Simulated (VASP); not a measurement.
BaTe:

```
Ba Te
1.0
     0.00000    3.41000    3.41000
     3.41000    0.00000    3.41000
     3.41000    3.41000    0.00000
Ba Te
1 1
Direct
  0.00000 0.00000 0.00000
  0.50000 0.50000 0.50000
```

Base run:

```yaml
Program: VASP 6.6.1
Functional: PBE
Potentials_or_basis: VASP PAW PBE potentials, release 64 (Ba_sv, Te)
Cutoff: 520 eV
k_mesh: 5 × 5 × 5
Occupations: fermi-dirac, width 0.05 eV
Spin: no spin polarisation
```

Its results: band gap on the k mesh 1.43 eV (least direct gap 1.81 eV); pressure 4.3 GPa.

Task: After a change of settings the same cell gave: band gap on the k mesh 1.57 eV (least direct gap 1.96 eV); pressure 4.6 GPa. Which change was it?
A. k mesh from 5 × 5 × 5 to 14 × 14 × 14; further incar settings from ALGO = Normal; EDIFF = 1e-06; NBANDS = 15 to ALGO = Normal; EDIFF = 1e-08; NBANDS = 15
B. k mesh from 5 × 5 × 5 to 14 × 14 × 14; further incar settings from ALGO = Normal; EDIFF = 1e-06; NBANDS = 15 to ALGO = Normal; EDIFF = 1e-07; NBANDS = 15
C. k mesh from 5 × 5 × 5 to 3 × 3 × 3
D. k mesh from 5 × 5 × 5 to 8 × 8 × 8; further incar settings from ALGO = Normal; EDIFF = 1e-06; NBANDS = 15 to ALGO = Normal; EDIFF = 1e-08; NBANDS = 15

Result: C.

Caveats: some runs use coarse meshes; spin-orbit coupling is left out, which moves the levels of the heavy elements; an odd mesh through Γ misses points on the zone boundary, where band edges can lie; the cell stands under pressure (at least some runs).

Run times: 8 timed runs behind this (inputs of 2 atoms) took 4.2 to 65 s of wall time each (median 12 s), on one MPI rank of AMD EPYC 9R45 (Zen 5). Launch command: `mpirun -np 1 vasp_std > vasp.out`. The hosts were shared with other jobs.
